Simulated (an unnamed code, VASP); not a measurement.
## Two plane-wave programs on MgSe

```
Mg Se
1.0
    -0.03375    2.93138    2.93138
     2.93138   -0.03375    2.93138
     2.93138    2.93138   -0.03375
Mg Se
1 1
Direct
  0.99890 0.99890 0.99890
  0.25110 0.25110 0.25110
```

Change from the starting cell: strained cell.

Alike in both runs: functional LDA; k mesh 6 × 6 × 6; occupations gaussian, width 0.02 eV; no spin polarisation.

The unnamed code relaxed the structure, and its values are those at the end. VASP's run is a single point on that final structure, the one shown.

```csv
,VASP,unnamed code
version,VASP 6.6.1,unnamed code
potentials or method,"VASP PAW LDA potentials, release 64 (Mg, Se), cutoff 600 eV","scalar-relativistic, plane waves, PAW"
valence electrons in the cell,8,26
```

The unnamed code gave:

```
gap on the k mesh at the Fermi level (eV) : 2.42
least direct gap on the mesh (eV)         : 2.42
pressure (GPa)                            : -0.6
```

Problem. What did VASP give for the same quantities?

Solution. gap on the k mesh at the Fermi level (eV): 2.44; least direct gap on the mesh (eV): 2.44; pressure (GPa): -0.8.

LDA's correlation is that of Perdew and Zunger in VASP and of Perdew and Wang (1992) in the unnamed code. VASP's potentials hold 8 valence electrons a cell and the unnamed code's 26, so a difference there can come from the potentials and not from the codes. The unnamed code's warnings: stress scf threshold loose.

Run times:

- unnamed code: 1.2 s of wall time on 4 threads of an Intel Xeon Platinum 8559C (Emerald Rapids), started by `dft run input.yaml --threads 4 --pin off --max-ram 10240MiB --backend cpu --events-out ev --progress --plain --runs-dir out`.

Each run was timed once on a host shared with other jobs, which can slow it. The unnamed code's time covers its whole relaxation, of 2 steps. The unnamed code was a development build.
